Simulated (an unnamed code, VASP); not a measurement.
Two plane-wave programs on GaN

```xyz
2
Lattice="0.0000 2.2491 2.2491 2.2491 0.0000 2.2491 2.2491 2.2491 0.0000" Properties=species:S:1:pos:R:3 pbc="T T T"
Ga    0.0000    0.0000    0.0000
N     1.1245    1.1245    1.1245
```

Change from the starting cell: strained cell.

Alike in both runs: functional LDA; k mesh 10 × 10 × 10; occupations gaussian, width 0.02 eV; no spin polarisation.

The unnamed code relaxed the structure, and its values are those at the end. VASP's run is a single point on that final structure, the one shown.

|  | VASP | unnamed code |
| --- | --- | --- |
| version | VASP 6.6.1 | unnamed code |
| potentials or method | VASP PAW LDA potentials, release 64 (Ga_d, N), cutoff 520 eV | scalar-relativistic, plane waves, PAW |
| valence electrons in the cell | 18 | 18 |

The unnamed code gave:

- gap on the k mesh at the Fermi level (eV): 1.77
- least direct gap on the mesh (eV): 1.77
- pressure (GPa): -5.5

Question: What did VASP give for the same quantities?

Answer: gap on the k mesh at the Fermi level (eV): 1.79; least direct gap on the mesh (eV): 1.79; pressure (GPa): -4.5.

LDA's correlation is that of Perdew and Zunger in VASP and of Perdew and Wang (1992) in the unnamed code. The unnamed code's warnings: stress scf threshold loose.

Cost of the runs:

- unnamed code: 0.73 s of wall time on 2 threads of an Intel Xeon 6975P-C (Granite Rapids), started by `dft run input.yaml --threads 2 --pin off --max-ram 6144MiB --backend cpu --events-out ev --progress --plain --runs-dir out`.

Each time is that of a single run on a host shared with other jobs, which can slow it. The unnamed code's time covers its whole relaxation. The unnamed code was a development build. These times show the scale of the cost.
